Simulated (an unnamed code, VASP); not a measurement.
# One calculation of SrAg3, two programs

The input INCAR:

```
  ALGO = Fast
  EDIFF = 1E-6
  ENCUT = 520
  GGA = PE
  ISIF = 2
  ISMEAR = 0
  LASPH = T
  LCHARG = F
  LREAL = F
  LWAVE = F
  NBANDS = 30
  NELM = 100
  PREC = Accurate
  SIGMA = 0.05
```

The input KPOINTS:

```
k-points
0
Gamma
  8 8 8
```

Contents of POSCAR:

```
SrAg3
1.0
    4.5708679551      0.0000000000      0.0000000000
    0.0000000000      4.5708679551      0.0000000000
    0.0000000000      0.0000000000      4.5708679551
Sr Ag
1 3
Direct
    0.0000000000      0.0000000000      0.0000000000
    0.0000000000      0.5000000000      0.5000000000
    0.5000000000      0.5000000000      0.0000000000
    0.5262532196      0.0000000000      0.5000000000
```

Input for the unnamed code:

```yaml
crystal:
  lattice:
    - [4.5708679551, 0.0, 0.0]
    - [0.0, 4.5708679551, 0.0]
    - [0.0, 0.0, 4.5708679551]
  atoms:
    - { symbol: Sr, position: [0.0, 0.0, 0.0] }
    - { symbol: Ag, position: [0.0, 0.5, 0.5] }
    - { symbol: Ag, position: [0.5, 0.5, 0.0] }
    - { symbol: Ag, position: [0.5262532196, 0.0, 0.5] }
basis:
  ecutwfc: 420
  ecutrho_ratio: 4
kpoints:
  mp_grid: { grid: [8, 8, 8] }
hamiltonian:
  xc: pbe
scf:
  occupations: { method: gaussian, width: 0.05 }
output:
  forces: true
  stress: true
  eigenvalues: true
  write_density: true
  write_potential: true
  elf: true
  volumetric_format: npy
```

Alike in both runs: task single point; functional PBE; k mesh 8 × 8 × 8; occupations gaussian, width 0.05 eV; no spin polarisation.

```csv
,VASP,unnamed code
version,VASP 6.6.1,unnamed code
potentials or method,"VASP PAW PBE potentials, release 64 (Sr_sv, Ag), cutoff 520 eV","scalar-relativistic, plane waves, PAW"
valence electrons in the cell,43,67
```

```csv
,VASP,unnamed code,unnamed code less VASP
gap on the k mesh at the Fermi level (eV),none,none,-
pressure (GPa),0.3,0.1,-0.12
rms of the force components (eV/Å),0.115,0.113,-0.0013
```

Atom by atom the forces differ by 0.001 eV/Å (rms over components). A gap of «none» marks a metal or a gap that the smearing closes. VASP's potentials hold 43 valence electrons a cell and the unnamed code's 67, so a difference there can come from the potentials and not from the codes.

Time and hardware:

- unnamed code: 29 s of wall time on 2 threads of an Arm Neoverse V2, started by `dft run input.yaml --threads 2 --pin off --max-ram 2662MiB --backend cpu --events-out ev --progress --plain --runs-dir out`.

Each time is that of a single run on a host shared with other jobs, which can slow it. A time includes anything else that the run computed. The unnamed code was a development build. These times show the scale of the cost.
